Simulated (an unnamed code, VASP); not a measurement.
# Ag: VASP beside the unnamed code

```
Ag
1.0
     2.90370    0.00000    0.00000
    -1.45185    2.51467    0.00000
     0.00000    0.00000    4.74785
Ag
2
Direct
  0.33333 0.66667 0.25000
  0.66667 0.33333 0.75000
```

Alike in both runs: functional r2SCAN; k mesh 18 × 18 × 10; occupations gaussian, width 0.1 eV; no spin polarisation.

The unnamed code relaxed the structure, and its values are those at the end. VASP's run is a single point on that final structure, the one shown.

|  | VASP | unnamed code |
| --- | --- | --- |
| version | VASP 6.6.1 | unnamed code |
| potentials or method | VASP PAW PBE potentials, release 64 (Ag) | scalar-relativistic, plane waves, PAW |
| plane-wave cutoff (eV) | 520 | 500 |
| valence electrons in the cell | 22 | 38 |

VASP gave:

| Item | Value |
| --- | --- |
| gap on the k mesh at the Fermi level (eV) | none |
| pressure (GPa) | 0.1 |

Question: Estimate the unnamed code's values.

Answer: gap on the k mesh at the Fermi level (eV): none; pressure (GPa): 0.0.

VASP's potentials were made for PBE, not for r2SCAN. A gap of «none» marks a metal or a gap that the smearing closes. The functional is the same, so the differences come from potentials, cutoffs and numerics. VASP's potentials hold 22 valence electrons a cell and the unnamed code's 38, so a difference there can come from the potentials and not from the codes.

Cost of the runs:

- unnamed code: 44 s of wall time on 2 threads of an AMD EPYC 7R43 (Zen 3), started by `dft run input.yaml --threads 2 --pin off --max-ram 5120MiB --backend cpu --events-out ev --progress --plain --runs-dir out`.

Each run was timed once on a shared host, so it is rough. The unnamed code's time covers its whole relaxation, of 5 steps. The unnamed code was a development build. These times show the scale of the cost.
